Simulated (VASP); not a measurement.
# Mg7Se (Im-3m) in VASP: notebook, part 2 of 2

VASP 6.6.1. Earlier steps stand in the parts before.

### Step 3. Single point, PBE

INCAR reads:

```
SYSTEM = Mg7Se
PREC = Accurate
ENCUT = 600
EDIFF = 1E-6
ISMEAR = 0
SIGMA = 0.1
LREAL = .False.
LASPH = .True.
NELM = 120
ALGO = Normal
ISIF = 2
LWAVE = .False.
LCHARG = .True.
GGA = PE
LELF = .True.
LVHAR = .True.
NBANDS = 20
GGA_COMPAT = .False.
```

KPOINTS reads:

```
regular mesh
0
Gamma
  4 4 4
  0 0 0
```

POSCAR reads:

```
Mg7Se
1.0
   -3.5561109606      3.5561109606      3.5561109606
    3.5561109606     -3.5561109606      3.5561109606
    3.5561109606      3.5561109606     -3.5561109606
Mg Se
7 1
Direct
    0.0000000000      0.5000000000      0.5000000000
    0.5000000000      0.5000000000      0.5000000000
    0.5000000000      0.0000000000      0.5000000000
    0.0000000000      0.5000000000      0.0000000000
    0.5000000000      0.5000000000      0.0000000000
    0.5000000000      0.0000000000      0.0000000000
    0.0000000000      0.0000000000      0.5000000000
    0.0000000000      0.0000000000      0.0000000000
```

Potentials or basis: VASP PAW PBE potentials, release 64 (Mg, Se).

Run with:

```
$ cat potpaw_PBE.64/Mg/POTCAR potpaw_PBE.64/Se/POTCAR > POTCAR
$ mpirun -np 1 vasp_std > vasp.out
```

OUTCAR:

```text
SYSTEM = Mg7Se
   PREC = Accurate
   ENCUT = 600
   EDIFF = 1E-6
   ISMEAR = 0
   LREAL = .False.
   LASPH = .True.
   NELM = 120
   ISIF = 2
   GGA = PE

 ion  position               nearest neighbor table
   1  0.000  0.500  0.500-   2 3.08   4 3.08   6 3.08   7 3.08   4 3.08   7 3.08   2 3.08   6 3.08
                             3 3.56   5 3.56   3 3.56   5 3.56
   2  0.500  0.500  0.500-   1 3.08   3 3.08   5 3.08   8 3.08   5 3.08   3 3.08   1 3.08   8 3.08
                             7 3.56   6 3.56   4 3.56   4 3.56   7 3.56   6 3.56
   3  0.500  0.000  0.500-   2 3.08   4 3.08   6 3.08   7 3.08   6 3.08   2 3.08   7 3.08   4 3.08
                             5 3.56   1 3.56   1 3.56   5 3.56
   4  0.000  0.500  0.000-   1 3.08   3 3.08   5 3.08   8 3.08   1 3.08   8 3.08   5 3.08   3 3.08
                             7 3.56   7 3.56   2 3.56   2 3.56   6 3.56   6 3.56
   5  0.500  0.500  0.000-   2 3.08   4 3.08   6 3.08   7 3.08   2 3.08   6 3.08   4 3.08   7 3.08
                             3 3.56   3 3.56   1 3.56   1 3.56
   6  0.500  0.000  0.000-   1 3.08   3 3.08   5 3.08   8 3.08   3 3.08   5 3.08   8 3.08   1 3.08
                             7 3.56   2 3.56   4 3.56   7 3.56   4 3.56   2 3.56
   7  0.000  0.000  0.500-   1 3.08   3 3.08   5 3.08   8 3.08   8 3.08   1 3.08   3 3.08   5 3.08
                             6 3.56   4 3.56   4 3.56   6 3.56   2 3.56   2 3.56
   8  0.000  0.000  0.000-   2 3.08   4 3.08   6 3.08   7 3.08   7 3.08   4 3.08   6 3.08   2 3.08

  LATTYP: Found a body centered cubic cell.
 ALAT       =     7.1122219212

  Lattice vectors:

 A1 = (  -3.5561109606,   3.5561109606,   3.5561109606)
 A2 = (   3.5561109606,  -3.5561109606,   3.5561109606)
 A3 = (   3.5561109606,   3.5561109606,  -3.5561109606)

Analysis of symmetry for initial positions (statically):
=====================================================================
 Subroutine PRICEL returns:
 Original cell was already a primitive cell.

 Routine SETGRP: Setting up the symmetry group for a
 body centered cubic supercell.

 Subroutine GETGRP returns: Found 48 space group operations
 (whereof 48 operations were pure point group operations)
 out of a pool of 48 trial point group operations.

The static configuration has the point symmetry O_h .

Analysis of symmetry for dynamics (positions and initial velocities):
=====================================================================
 Subroutine PRICEL returns:
 Original cell was already a primitive cell.

 Routine SETGRP: Setting up the symmetry group for a
 body centered cubic supercell.

 Subroutine GETGRP returns: Found 48 space group operations
 (whereof 48 operations were pure point group operations)
 out of a pool of 48 trial point group operations.

The dynamic configuration has the point symmetry O_h .

 Subroutine INISYM returns: Found 48 space group operations
 (whereof 48 operations are pure point group operations),
 and found     1 'primitive' translations

----------------------------------------------------------------------------------------

                                     Primitive cell

  volume of cell :     179.8813

  direct lattice vectors                    reciprocal lattice vectors
[... 60 lines left out ...]
  0.250000  0.250000  0.250000      2.000000
 -0.250000  0.250000  0.250000      6.000000
  0.500000  0.500000  0.250000     12.000000
  0.500000  0.500000  0.500000      1.000000
   k-points           NKPTS =      8   k-points in BZ     NKDIM =      8   number of bands    NBANDS=     20
   number of dos      NEDOS =    301   number of ions     NIONS =      8
   total plane-waves  NPLWV = 125000
   dimension x,y,z NGX =    50 NGY =   50 NGZ =   50
   dimension x,y,z NGXF=   100 NGYF=  100 NGZF=  100
   ions per type =               7   1
   NGX,Y,Z   is equivalent  to a cutoff of  13.50, 13.50, 13.50 a.u.
   NGXF,Y,Z  is equivalent  to a cutoff of  26.99, 26.99, 26.99 a.u.
 SYSTEM =  Mg7Se
   PREC   = accura    normal or accurate (medium, high low for compatibility)
   ISTART =      0    job   : 0-new  1-cont  2-samecut
   ICHARG =      2    charge: 1-file 2-atom 10-const
   ISPIN  =      1    spin polarized calculation?
   LNONCOLLINEAR =      F non collinear calculations
   LSORBIT =      F    spin-orbit coupling
   LASPH  =      T    aspherical Exc in radial PAW
   ENCUT  =  600.0 eV  44.10 Ry    6.64 a.u.  12.30 12.30 12.30*2*pi/ulx,y,z
   NELM   =    120;   NELMIN=  2; NELMDL= -5     # of ELM steps
   EDIFF  = 0.1E-05   stopping-criterion for ELM
   LREAL  =      F    real-space projection
   EDIFFG = 0.1E-04   stopping-criterion for IOM
   NSW    =      0    number of steps for IOM
   IBRION =     -1    ionic relax: 0-MD 1-quasi-New 2-CG
   NFREE  =      0    steps in history (QN), initial steepest desc. (CG)
   ISIF   =      2    stress and relaxation
   ISYM   =      2    0-nonsym 1-usesym 2-fastsym
   POTIM  = 0.5000    time-step for ionic-motion
   TEBEG  =    0.0;   TEEND  =   0.0 temperature during run
   PSTRESS=    0.0 pullay stress
   NELECT =      20.0000    total number of electrons
   NUPDOWN=      -1.0000    fix difference up-down
   EMIN   =  10.00;   EMAX   =-10.00  energy-range for DOS
   EFERMI =   0.00;   METHOD = LEGACY
   ISMEAR =     0;   SIGMA  =   0.10  broadening in eV -4-tet -1-fermi 0-gaus
   EFERMI_NEDOS =   21; number of points for ismear=-14 and -15
   IALGO  =     38    algorithm
   IMIX   =      4    mixing-type and parameters
     AMIX     =   0.40;   BMIX     =  1.00
     AMIX_MAG =   1.60;   BMIX_MAG =  1.00
  volume/ion in A,a.u.               =      22.49       151.74
  Fermi-wavevector in a.u.,A,eV,Ry     =   0.787208  1.487608  8.431483  0.619697
  Thomas-Fermi vector in A             =   1.891902
   LORBIT       =      0    0 simple, 1 ext, 2 COOP (PROOUT), +10 PAW based schemes
   GGA     = PE    functional components
   LHFCALC =     F    Hartree Fock is set to
   AEXX    =    0.0000 exact exchange contribution
   IVDW    =     0    specifies the selected vdW correction
   LEPSILON=     F    determine dielectric tensor
   LRPA    =     F    only Hartree local field effects (RPA)
 non-spin polarized calculation
 Gauss-broadening in eV      SIGMA  =   0.10
  energy-cutoff  :      600.00
  volume of cell :      179.88
 maximum number of plane-waves:      6016
 NGX is ok and might be reduce to    50

 number of electron      20.0000000 magnetization

 Free energy of the ion-electron system (eV)
  ---------------------------------------------------
  ext. energy  EPLUGINS =         0.00000000
  ---------------------------------------------------
  free energy    TOTEN  =       -14.66583627 eV

  energy without entropy =      -14.65634993  energy(sigma->0) =      -14.66109310

 E-fermi :   3.4018     XC(G=0):  -8.7235

 val. band max:        3.2895203304   @ k =   0.2500   0.0000   0.0000
 cond. band min:       3.4825133947   @ k =   0.5000   0.5000   0.2500
 fundamental gap:      0.1929930644
 Fermi energy:         3.4018371532

 k-point     1 :       0.0000    0.0000    0.0000
  band No.  band energies     occupation
      1     -10.1159      2.00000
      2      -2.9340      2.00000
      3      -0.9111      2.00000
      4      -0.9111      2.00000
      5      -0.9111      2.00000
      6       1.5744      2.00000
[... 173 lines left out ...]
     19       9.4042      0.00000
     20       9.4046      0.00000

------------------------ aborting loop because EDIFF is reached ----------------------------------------

  FORCE on cell =-STRESS in cart. coord.  units (eV):
  Direction    XX          YY          ZZ          XY          YZ          ZX
  --------------------------------------------------------------------------------------
  -------------------------------------------------------------------------------------
  Total        0.1535601      0.1535601      0.1535601     -0.0000000     -0.0000000     -0.0000000
  in kB        1.3677386      1.3677386      1.3677386     -0.0000000     -0.0000000     -0.0000000
  external PRESSURE =       1.3677386 kB  Pullay stress =       0.0000000 kB

 VOLUME and BASIS-vectors are now :
 -----------------------------------------------------------------------------
  energy-cutoff  :      600.00
  volume of cell :      179.88
      direct lattice vectors                 reciprocal lattice vectors
    -3.556110961  3.556110961  3.556110961     0.000000000  0.140603037  0.140603037
     3.556110961 -3.556110961  3.556110961     0.140603037  0.000000000  0.140603037
     3.556110961  3.556110961 -3.556110961     0.140603037  0.140603037  0.000000000

 POSITION                                       TOTAL-FORCE (eV/Angst)
 -----------------------------------------------------------------------------------
      3.55611      0.00000      0.00000         0.000000     -0.000000     -0.000000
      1.77806      1.77806      1.77806        -0.000000      0.000000     -0.000000
      0.00000      3.55611      0.00000         0.000000     -0.000000      0.000000
      1.77806     -1.77806      1.77806        -0.000000     -0.000000     -0.000000
      0.00000      0.00000      3.55611        -0.000000     -0.000000      0.000000
     -1.77806      1.77806      1.77806         0.000000      0.000000      0.000000
      1.77806      1.77806     -1.77806         0.000000      0.000000      0.000000
      0.00000      0.00000      0.00000         0.000000     -0.000000     -0.000000
 -----------------------------------------------------------------------------------
    total drift:                               -0.000000     -0.000000     -0.000000

  FREE ENERGIE OF THE ION-ELECTRON SYSTEM (eV)
  ---------------------------------------------------
  free  energy   TOTEN  =       -14.6658362703 eV

  energy  without entropy=      -14.6563499304  energy(sigma->0) =      -14.66109310
```

It took 61 s on 1 thread of Intel Xeon 8481C, shared host; peak memory 0.34 GiB.

What came out:

| Quantity | Value |
| --- | --- |
| Free energy | -14.6658 eV |
| Pressure | 0.1 GPa |
| Band gap on the k mesh | zero (bands 10 and 11 overlap by 1.44 eV) |

Levels at points of the mesh, in eV from the Fermi level:
| k point | band 6 | band 7 | band 8 | band 9 | band 10 | band 11 | band 12 | band 13 | band 14 | band 15 |
| --- | --- | --- | --- | --- | --- | --- | --- | --- | --- | --- |
| (0.00, 0.00, 0.00) | -1.83 | -1.83 | -1.83 | -1.25 | -1.25 | -1.25 | -1.22 | -1.22 | 1.81 | 1.81 |
| (0.50, 0.00, 0.00) | -2.99 | -2.29 | -1.96 | -1.34 | -0.47 | 0.42 | 0.66 | 1.35 | 2.20 | 2.25 |
| (0.50, 0.50, 0.50) | -4.40 | -1.50 | -1.50 | -1.50 | -0.83 | 0.86 | 0.86 | 0.86 | 2.79 | 3.11 |

The gap in the log of VASP goes by the Fermi energy; the results here count the filled bands.